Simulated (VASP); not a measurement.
# Te2Mo in VASP: single point with PBE+D3(BJ)

Aim: the single point of Te2Mo with PBE+D3(BJ).

Program: VASP 6.6.1. These are calculated values, not measurements. Logs are shortened: lines on timing, memory, paths and dates and some standing lists are left out, and cuts for length are marked.

**1. The cell of the first run**

The cell holds a slab with vacuum, 3 atoms: a = 3.503 Å, b = 3.503 Å, c = 21.579 Å, α = 90.00°, β = 90.00°, γ = 120.00°.

**2. Single point, PBE+D3(BJ)**

INCAR

```
SYSTEM = Te2Mo
  PREC = Accurate
  ENCUT = 400
  EDIFF = 1E-6
  ISMEAR = 0
  SIGMA = 0.05
  LREAL = .False.
  LASPH = .True.
  NELM = 120
  ALGO = Normal
  ISIF = 2
  LWAVE = .False.
  LCHARG = .False.
  LDIPOL = .True.
  IDIPOL = 3
  DIPOL = 0.5 0.5 0.500
  GGA = PE
  IVDW = 12
  NBANDS = 20
  GGA_COMPAT = .False.
  NELMDL = -8
```

KPOINTS

```
Automatic mesh
0
Gamma
  12 12 1
  0 0 0
```

POSCAR

```
Te2Mo
1.0
    3.5032315991      0.0000000000      0.0000000000
   -1.7516157996      3.0338875602      0.0000000000
    0.0000000000      0.0000000000     21.5789737512
Te Mo
2 1
Direct
    0.3333333333      0.6666666667      0.4157882871
    0.3333333333      0.6666666667      0.5841963885
    0.0000000000      0.0000000000      0.4999933443
```

Potentials or basis: VASP PAW PBE potentials, release 64 (Te, Mo_sv).

Command:

```sh
> cat potpaw_PBE.64/Te/POTCAR potpaw_PBE.64/Mo_sv/POTCAR > POTCAR
> mpirun -np 1 vasp_std > vasp.out
```

OUTCAR:

```text
SYSTEM = Te2Mo
   PREC = Accurate
   ENCUT = 400
   EDIFF = 1E-6
   ISMEAR = 0
   LREAL = .False.
   LASPH = .True.
   NELM = 120
   ISIF = 2
   GGA = PE
   IVDW = 12
   NELMDL = -8
 IVDW          = 12

 ion  position               nearest neighbor table
   1  0.333  0.667  0.416-   3 2.72   3 2.72   3 2.72   2 3.63
   2  0.333  0.667  0.584-   3 2.72   3 2.72   3 2.72   1 3.63
   3  0.000  0.000  0.500-   2 2.72   2 2.72   2 2.72   1 2.72   1 2.72   1 2.72

  LATTYP: Found a hexagonal cell.
 ALAT       =     3.5032315991
 C/A-ratio  =     6.1597337032

  Lattice vectors:

 A1 = (   3.5032315991,   0.0000000000,   0.0000000000)
 A2 = (  -1.7516157996,   3.0338875602,   0.0000000000)
 A3 = (   0.0000000000,   0.0000000000,  21.5789737512)

Analysis of symmetry for initial positions (statically):
=====================================================================
 Subroutine PRICEL returns:
 Original cell was already a primitive cell.

 Routine SETGRP: Setting up the symmetry group for a
 hexagonal supercell.

 Subroutine GETGRP returns: Found 12 space group operations
 (whereof  6 operations were pure point group operations)
 out of a pool of 24 trial point group operations.

The static configuration has the point symmetry C_3v.
 The point group associated with its full space group is D_3h.

Analysis of symmetry for dynamics (positions and initial velocities):
=====================================================================
 Subroutine PRICEL returns:
 Original cell was already a primitive cell.

 Routine SETGRP: Setting up the symmetry group for a
 hexagonal supercell.

 Subroutine GETGRP returns: Found 12 space group operations
 (whereof  6 operations were pure point group operations)
 out of a pool of 24 trial point group operations.

The dynamic configuration has the point symmetry C_3v.
 The point group associated with its full space group is D_3h.

 Subroutine INISYM returns: Found 12 space group operations
 (whereof  6 operations are pure point group operations),
 and found     1 'primitive' translations

----------------------------------------------------------------------------------------

                                     Primitive cell

  volume of cell :     229.3502

  direct lattice vectors                    reciprocal lattice vectors
     3.503231599  0.000000000  0.000000000     0.285450725  0.164805053  0.000000000
    -1.751615800  3.033887560  0.000000000     0.000000000  0.329610106  0.000000000
     0.000000000  0.000000000 21.578973751     0.000000000  0.000000000  0.046341407

  length of vectors
     3.503231599  3.503231599 21.578973751     0.329610106  0.329610106  0.046341407

  position of ions in fractional coordinates (direct lattice)
     0.333333333  0.666666667  0.415788287
     0.333333333  0.666666667  0.584196388
     0.000000000  0.000000000  0.499993344

  ion indices of the primitive-cell ions
   primitive index   ion index
                 1           1
                 2           2
                 3           3

----------------------------------------------------------------------------------------

 KPOINTS: Automatic mesh

Automatic generation of k-mesh.
 Grid dimensions read from file:
 generate k-points for:   12   12    1

 Generating k-lattice:

  Cartesian coordinates                     Fractional coordinates (reciprocal lattice)
     0.023787560  0.013733754  0.000000000     0.083333333  0.000000000  0.000000000
     0.000000000  0.027467509  0.000000000     0.000000000  0.083333333  0.000000000
     0.000000000  0.000000000  0.046341407     0.000000000  0.000000000  1.000000000

  Length of vectors
     0.027467509  0.027467509  0.046341407

  Shift w.r.t. Gamma in fractional coordinates (k-lattice)
     0.000000000  0.000000000  0.000000000

 Subroutine IBZKPT returns following result:
 ===========================================

 Found     19 irreducible k-points:

 Following reciprocal coordinates:
            Coordinates               Weight
  0.000000  0.000000  0.000000      1.000000
  0.083333  0.000000  0.000000      6.000000
  0.166667 -0.000000  0.000000      6.000000
  0.250000 -0.000000  0.000000      6.000000
  0.333333 -0.000000  0.000000      6.000000
  0.416667 -0.000000  0.000000      6.000000
[... 11 lines left out ...]
  0.333333  0.250000  0.000000     12.000000
  0.333333  0.333333  0.000000      2.000000
   k-points           NKPTS =     19   k-points in BZ     NKDIM =     19   number of bands    NBANDS=     20
   number of dos      NEDOS =    301   number of ions     NIONS =      3
   total plane-waves  NPLWV =  82944
   dimension x,y,z NGX =    24 NGY =   24 NGZ =  144
   dimension x,y,z NGXF=    48 NGYF=   48 NGZF=  288
   ions per type =               2   1
   NGX,Y,Z   is equivalent  to a cutoff of  11.39, 11.39, 11.09 a.u.
   NGXF,Y,Z  is equivalent  to a cutoff of  22.78, 22.78, 22.19 a.u.
 SYSTEM =  Te2Mo
   PREC   = accura    normal or accurate (medium, high low for compatibility)
   ISTART =      0    job   : 0-new  1-cont  2-samecut
   ICHARG =      2    charge: 1-file 2-atom 10-const
   ISPIN  =      1    spin polarized calculation?
   LNONCOLLINEAR =      F non collinear calculations
   LSORBIT =      F    spin-orbit coupling
   LASPH  =      T    aspherical Exc in radial PAW
   ENCUT  =  400.0 eV  29.40 Ry    5.42 a.u.   5.71  5.71 35.19*2*pi/ulx,y,z
   NELM   =    120;   NELMIN=  2; NELMDL= -8     # of ELM steps
   EDIFF  = 0.1E-05   stopping-criterion for ELM
   LREAL  =      F    real-space projection
   EDIFFG = 0.1E-04   stopping-criterion for IOM
   NSW    =      0    number of steps for IOM
   IBRION =     -1    ionic relax: 0-MD 1-quasi-New 2-CG
   NFREE  =      0    steps in history (QN), initial steepest desc. (CG)
   ISIF   =      2    stress and relaxation
   ISYM   =      2    0-nonsym 1-usesym 2-fastsym
   POTIM  = 0.5000    time-step for ionic-motion
   TEBEG  =    0.0;   TEEND  =   0.0 temperature during run
   PSTRESS=    0.0 pullay stress
   NELECT =      26.0000    total number of electrons
   NUPDOWN=      -1.0000    fix difference up-down
   EMIN   =  10.00;   EMAX   =-10.00  energy-range for DOS
   EFERMI =   0.00;   METHOD = LEGACY
   ISMEAR =     0;   SIGMA  =   0.05  broadening in eV -4-tet -1-fermi 0-gaus
   EFERMI_NEDOS =   21; number of points for ismear=-14 and -15
   IALGO  =     38    algorithm
   IMIX   =      4    mixing-type and parameters
     AMIX     =   0.40;   BMIX     =  1.00
     AMIX_MAG =   1.60;   BMIX_MAG =  1.00
  volume/ion in A,a.u.               =      76.45       515.91
  Fermi-wavevector in a.u.,A,eV,Ry     =   0.792318  1.497264  8.541302  0.627768
  Thomas-Fermi vector in A             =   1.898033
   LORBIT       =      0    0 simple, 1 ext, 2 COOP (PROOUT), +10 PAW based schemes
   GGA     = PE    functional components
   LHFCALC =     F    Hartree Fock is set to
   AEXX    =    0.0000 exact exchange contribution
   IVDW    =    12    specifies the selected vdW correction
   LEPSILON=     F    determine dielectric tensor
   LRPA    =     F    only Hartree local field effects (RPA)
 non-spin polarized calculation
 Gauss-broadening in eV      SIGMA  =   0.05
  energy-cutoff  :      400.00
  volume of cell :      229.35
 maximum number of plane-waves:      4181
 NGX is ok and might be reduce to    24
   NGX = 11   NGY = 11   NGZ = 71

 number of electron      26.0000007 magnetization

 dipolmoment           0.000000      0.000000      0.000308 electrons x Angstroem

 Free energy of the ion-electron system (eV)
  ---------------------------------------------------
  ext. energy  EPLUGINS =         0.00000000
  ---------------------------------------------------
  free energy    TOTEN  =       -18.00627318 eV

  energy without entropy =      -18.00627318  energy(sigma->0) =      -18.00627318

 E-fermi :  -0.3508     XC(G=0):  -3.9416

 val. band max:       -0.6417918918   @ k =   0.3333   0.3333   0.0000
 cond. band min:       0.5484337345   @ k =   0.3333   0.3333   0.0000
 fundamental gap:      1.1902256263
 Fermi energy:        -0.3507557196

 k-point     1 :       0.0000    0.0000    0.0000
  band No.  band energies     occupation
      1     -61.2911      2.00000
      2     -35.4708      2.00000
      3     -35.3270      2.00000
      4     -35.3270      2.00000
      5     -13.3475      2.00000
      6     -12.4174      2.00000
[... 12 lines left out ...]
     19       3.7982      0.00000
     20       4.4532      0.00000

 k-point     2 :       0.0833    0.0000    0.0000
  band No.  band energies     occupation
      1     -61.2904      2.00000
      2     -35.4689      2.00000
      3     -35.3361      2.00000
      4     -35.3291      2.00000
      5     -13.2482      2.00000
      6     -12.3476      2.00000
[... 12 lines left out ...]
     19       3.9188      0.00000
     20       4.5841      0.00000

 k-point     3 :       0.1667   -0.0000    0.0000
  band No.  band energies     occupation
      1     -61.2885      2.00000
      2     -35.4634      2.00000
      3     -35.3610      2.00000
      4     -35.3350      2.00000
      5     -12.9593      2.00000
      6     -12.1446      2.00000
[... 12 lines left out ...]
     19       4.2654      0.00000
     20       4.9130      0.00000

 k-point     4 :       0.2500   -0.0000    0.0000
  band No.  band energies     occupation
      1     -61.2860      2.00000
      2     -35.4559      2.00000
      3     -35.3947      2.00000
      4     -35.3428      2.00000
      5     -12.5112      2.00000
      6     -11.8321      2.00000
[... 314 lines left out ...]
 k-point    18 :       0.3333    0.2500    0.0000
  band No.  band energies     occupation
      1     -61.2799      2.00000
      2     -35.4385      2.00000
      3     -35.4382      2.00000
      4     -35.3968      2.00000
      5     -11.0371      2.00000
      6     -10.8266      2.00000
[... 12 lines left out ...]
     19       5.3301      0.00000
     20       6.4383      0.00000

 k-point    19 :       0.3333    0.3333    0.0000
  band No.  band energies     occupation
      1     -61.2795      2.00000
      2     -35.4372      2.00000
      3     -35.4289      2.00000
      4     -35.4120      2.00000
      5     -10.9333      2.00000
      6     -10.7533      2.00000
[... 12 lines left out ...]
     19       4.4957      0.00000
     20       6.6532      0.00000

------------------------ aborting loop because EDIFF is reached ----------------------------------------

 vacuum level on the upper side and lower side of the slab       (xc-potential included)        -0.115        -0.119

 Edisp (eV)   -1.20372

 E8    (eV) :    -0.5853

  FORCE on cell =-STRESS in cart. coord.  units (eV):
  Direction    XX          YY          ZZ          XY          YZ          ZX
  --------------------------------------------------------------------------------------
  -------------------------------------------------------------------------------------
  Total      -0.07872    -0.07872    -0.05605     0.00000    -0.00000     0.00000
  in kB      -0.54995    -0.54995    -0.39158     0.00000    -0.00000     0.00000
  external pressure =       -0.50 kB  Pullay stress =        0.00 kB

 VOLUME and BASIS-vectors are now :
 -----------------------------------------------------------------------------
  energy-cutoff  :      400.00
  volume of cell :      229.35
      direct lattice vectors                 reciprocal lattice vectors
     3.503231599  0.000000000  0.000000000     0.285450725  0.164805053  0.000000000
    -1.751615800  3.033887560  0.000000000     0.000000000  0.329610106  0.000000000
     0.000000000  0.000000000 21.578973751     0.000000000  0.000000000  0.046341407

 POSITION                                       TOTAL-FORCE (eV/Angst)
 -----------------------------------------------------------------------------------
     -0.00000      2.02259      8.97228        -0.000000      0.000000     -0.016699
     -0.00000      2.02259     12.60636        -0.000000      0.000000      0.016699
      0.00000      0.00000     10.78934         0.000000      0.000000     -0.000000
 -----------------------------------------------------------------------------------
    total drift:                                0.000000     -0.000000      0.027228

  FREE ENERGIE OF THE ION-ELECTRON SYSTEM (eV)
  ---------------------------------------------------
  free  energy   TOTEN  =       -19.2099947727 eV

  energy  without entropy=      -19.2099947727  energy(sigma->0) =      -19.20999477

 vacuum level on the upper side and lower side of the slab         4.071         4.066
```

Wall time 1.7 min (1 thread of Intel Xeon 8481C, shared host); peak memory 0.29 GiB.

What came out:

* Free energy: -19.2100 eV
* Largest force: 0.017 eV/Å
* Band gap on the k mesh: 1.19 eV
* Dispersion energy per atom: -0.401 eV

Forces on the atoms (eV/Å):
```
Te   0.000  0.000 -0.017
Te   0.000  0.000  0.017
Mo   0.000  0.000  0.000
```

Levels at points of the mesh, in eV from the valence-band top:
| k point | band 9 | band 10 | band 11 | band 12 | band 13 | band 14 | band 15 | band 16 | band 17 | band 18 |
| --- | --- | --- | --- | --- | --- | --- | --- | --- | --- | --- |
| (0.00, 0.00, 0.00) | -1.60 | -1.60 | -0.82 | -0.82 | -0.58 | 3.21 | 3.21 | 3.49 | 3.49 | 4.14 |
| (0.50, 0.00, 0.00) | -3.35 | -2.27 | -1.72 | -0.78 | -0.21 | 1.50 | 1.80 | 3.31 | 3.73 | 3.99 |

Caveat: spin-orbit coupling is left out, which moves the levels of the heavy elements.
